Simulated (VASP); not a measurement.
A run of VASP 6.6.1 is set up as follows.

INCAR

```
SYSTEM = AlSi62
PREC = Accurate
ENCUT = 520
EDIFF = 1E-6
ISMEAR = 0
SIGMA = 0.05
LREAL = Auto
LASPH = .True.
NELM = 150
ALGO = Normal
ISIF = 2
LWAVE = .False.
LCHARG = .False.
ISPIN = 2
MAGMOM = 0 0 0 0 0 0 0 0 0 0 0 0 0 0 0 0 0 0 0 0 0 0 0 0 0 0 0 0 0 0 0 0 0 0 0 0 0 0 0 0 0 0 0 0 0 0 0 0 0 0 0 0 0 0 0 0 0 0 0 0 0 0 1
LORBIT = 11
GGA = PE
NELECT = 253.0
NBANDS = 166
```

KPOINTS

```
Automatic mesh
0
Gamma
  1 1 1
  0 0 0
```

POSCAR

```
AlSi62
1.0
   10.8600000000      0.0000000000      0.0000000000
    0.0000000000     10.8600000000      0.0000000000
    0.0000000000      0.0000000000     10.8600000000
Si Al
62 1
Direct
    0.4927391959     -0.0101424491      0.0101424491
    0.6211599953      0.1190828877      0.1288400047
    0.7473828082      0.2451977865      0.0026171918
    0.8745975661      0.3720852079      0.1251055497
    0.7398575509     -0.0101424491      0.2572608041
    0.8722754218      0.1222754218      0.3753898774
   -0.0048022135     -0.0026171918      0.0026171918
    0.1220852079      0.1245975661      0.1251055497
    0.2480485361      0.2483186318     -0.0008762763
    0.3733829239      0.3731553601      0.1242959139
    0.4995154461      0.4973893760      0.0000269033
    0.6077617591      0.6204521720      0.1422382409
    0.7398575509      0.7427391959      0.0101424491
    0.8690828877      0.8711599953      0.1288400047
    0.2473893760     -0.0000269033      0.2504845539
    0.3743472640      0.1239972731      0.3756527360
    0.4990268219      0.2493409931      0.2509731781
    0.6257040861      0.3731553601      0.3766170761
    0.7499730967      0.4973893760      0.2504845539
    0.8739972731      0.6243472640      0.3756527360
    0.4995154461     -0.0000269033      0.5026106240
    0.6248944503      0.1245975661      0.6279147921
    0.7508762763      0.2483186318      0.5019514639
    0.8777505726      0.3756825420      0.6243174580
    0.7473828082     -0.0026171918      0.7548022135
    0.8738184863      0.1238184863      0.8761815137
   -0.0016813682      0.4980485361     -0.0008762763
    0.1231553601      0.6233829239      0.1242959139
    0.2473893760      0.7495154461      0.0000269033
    0.3704521720      0.8577617591      0.1422382409
    0.0006959971      0.2506959971      0.2516345911
    0.1330502177      0.3830502177      0.3697786991
    0.2650526866      0.5150526866      0.2475281421
    0.6077617591      0.8577617591      0.3795478280
   -0.0016813682      0.0008762763      0.5019514639
    0.1256825420      0.1277505726      0.6243174580
    0.2519164207      0.2538655467      0.4980835793
    0.3802213009      0.3830502177      0.6169497823
    0.5024718579      0.5150526866      0.4849473134
    0.6257040861      0.6233829239      0.6268446399
    0.7499730967      0.7495154461      0.5026106240
    0.8745975661      0.8748944503      0.6279147921
    0.2480485361      0.0008762763      0.7516813682
    0.3746101226      0.1222754218      0.8777245782
    0.4983654089      0.2506959971      0.7493040029
    0.6248944503      0.3720852079      0.8754024339
    0.7508762763      0.4980485361      0.7516813682
    0.8722754218      0.6246101226      0.8777245782
   -0.0006590069      0.7490268219      0.2509731781
    0.1231553601      0.8757040861      0.3766170761
    0.0038655467      0.5019164207      0.4980835793
    0.1330502177      0.6302213009      0.6169497823
    0.2650526866      0.7524718579      0.4849473134
    0.3733829239      0.8757040861      0.6268446399
   -0.0005487638      0.2494512362      0.7505487638
    0.1256825420      0.3756825420      0.8722494274
    0.2519164207      0.5019164207      0.7461344533
    0.3743472640      0.6243472640      0.8760027269
    0.4990268219      0.7490268219      0.7506590069
    0.6211599953      0.8711599953      0.8809171123
    0.0006959971      0.7483654089      0.7493040029
    0.1220852079      0.8748944503      0.8754024339
    0.4363342737      0.6863342737      0.3136657263
```

Potentials or basis: VASP PAW PBE potentials, release 64 (Si, Al).

Command:

```console
$ cat potpaw_PBE.64/Si/POTCAR potpaw_PBE.64/Al/POTCAR > POTCAR
$ mpirun -np 1 vasp_gam > vasp.out
```

Problem. Estimate the net moment.

Solution. 0.90 μB per cell.

Problem. Predict the largest force.

Solution. 0.038 eV/Å.

Problem. Estimate the site moments.

Solution. Si +0.00, +0.01, +0.03, -0.00 (each value once); Al -0.01 μB.

Forces in eV/Å, atoms in the order of the input:
```
Si   0.007 -0.007  0.007
Si   0.006 -0.001 -0.006
Si  -0.004 -0.008  0.004
Si  -0.002  0.007 -0.009
Si  -0.007 -0.007 -0.007
Si  -0.004 -0.004 -0.001
Si  -0.008 -0.004  0.004
Si   0.007 -0.002 -0.009
Si  -0.007  0.004  0.007
Si   0.007  0.008 -0.014
Si  -0.008 -0.005  0.013
Si   0.027  0.000 -0.027
Si  -0.007  0.007  0.007
Si  -0.001  0.006 -0.006
Si  -0.005 -0.013  0.008
Si  -0.003  0.007  0.003
Si  -0.012 -0.009  0.012
Si   0.014  0.008 -0.007
Si  -0.013 -0.005  0.008
Si   0.007 -0.003  0.003
Si  -0.008 -0.013  0.005
Si   0.009 -0.002 -0.007
Si  -0.007  0.004  0.007
Si   0.004  0.009 -0.009
Si  -0.004 -0.004  0.008
Si  -0.001 -0.001  0.001
Si   0.004 -0.007  0.007
Si   0.008  0.007 -0.014
Si  -0.005 -0.008  0.013
Si   0.000  0.027 -0.027
Si   0.001  0.001 -0.002
Si   0.008  0.008  0.013
Si  -0.018 -0.018  0.001
Si   0.027  0.027  0.000
Si   0.004 -0.007  0.007
Si   0.009  0.004 -0.009
Si   0.001 -0.001 -0.001
Si  -0.013  0.008 -0.008
Si  -0.001 -0.018  0.018
Si   0.014  0.007 -0.008
Si  -0.013 -0.008  0.005
Si  -0.002  0.009 -0.007
Si  -0.007 -0.007 -0.004
Si   0.001 -0.004  0.004
Si   0.002  0.001 -0.001
Si   0.009  0.007  0.002
Si  -0.007 -0.007 -0.004
Si  -0.004  0.001  0.004
Si  -0.009 -0.012  0.012
Si   0.008  0.014 -0.007
Si  -0.001  0.001 -0.001
Si   0.008 -0.013 -0.008
Si  -0.018 -0.001  0.018
Si   0.007  0.014 -0.008
Si  -0.008 -0.008  0.008
Si   0.009  0.009 -0.004
Si   0.001  0.001  0.001
Si  -0.003 -0.003 -0.007
Si  -0.012 -0.012  0.009
Si   0.006  0.006  0.001
Si   0.001  0.002 -0.001
Si   0.007  0.009  0.002
Al   0.000  0.000  0.000
```

Caveat: the k points lie up to 0.58 Å⁻¹ apart; the cell carries a net charge on a neutralising background, which shifts energy and pressure.

The PBE single point behind this (63 atoms in its input) took 13 min of wall time on one MPI rank of Intel Xeon 8481C. The host was shared, so the time is rough.
